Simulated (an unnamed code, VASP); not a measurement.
CoPtO2 in VASP and in the unnamed code

```
Co Pt O
1.0
     1.38457    0.79938    5.78225
    -1.38457    0.79938    5.78225
     0.00000   -1.59877    5.78225
Co Pt O
1 1 2
Direct
  0.50000 0.50000 0.50000
  0.00000 0.00000 0.00000
  0.88765 0.88765 0.88765
  0.11235 0.11235 0.11235
```

Change from the starting cell: strain -0.030 along x and y, -0.030 along z, atoms carried along.

Alike in both runs: task single point; functional PBE; k mesh 18 × 18 × 18; occupations gaussian, width 0.15 eV; no spin polarisation.

|  | VASP | unnamed code |
| --- | --- | --- |
| version | VASP 6.6.1 | unnamed code |
| potentials or method | VASP PAW PBE potentials, release 64 (Co, Pt, O) | scalar-relativistic, plane waves, PAW |
| plane-wave cutoff (eV) | 520 | 420 |
| valence electrons in the cell | 31 | 47 |

```csv
,VASP,unnamed code,unnamed code less VASP
gap on the k mesh at the Fermi level (eV),none,none,-
pressure (GPa),27.9,27.7,-0.17
"traceless stress, the component that is largest in VASP (GPa)",6.79,6.18,-0.611
rms of the force components (eV/Å),0.054,0.055,+0.0011
```

Atom by atom the forces differ by 0.001 eV/Å (rms over components). A gap of «none» marks a metal or a gap that the smearing closes. With one functional, cell and mesh, what is left measures potentials, basis and numerics. VASP's potentials hold 31 valence electrons a cell and the unnamed code's 47, so a difference there can come from the potentials and not from the codes.

Spin-orbit coupling is off throughout.

Time and hardware:

- unnamed code: 42 s of wall time on 2 threads of an Intel Xeon at 2.5 GHz (Skylake/Cascade Lake), started by `dft run input.yaml --threads 2 --pin off --max-ram 5120MiB --backend cpu --events-out ev --progress --plain --runs-dir out`.

Each run was timed once on a shared host, so it is rough. A time includes anything else that the run computed. The unnamed code was a development build.
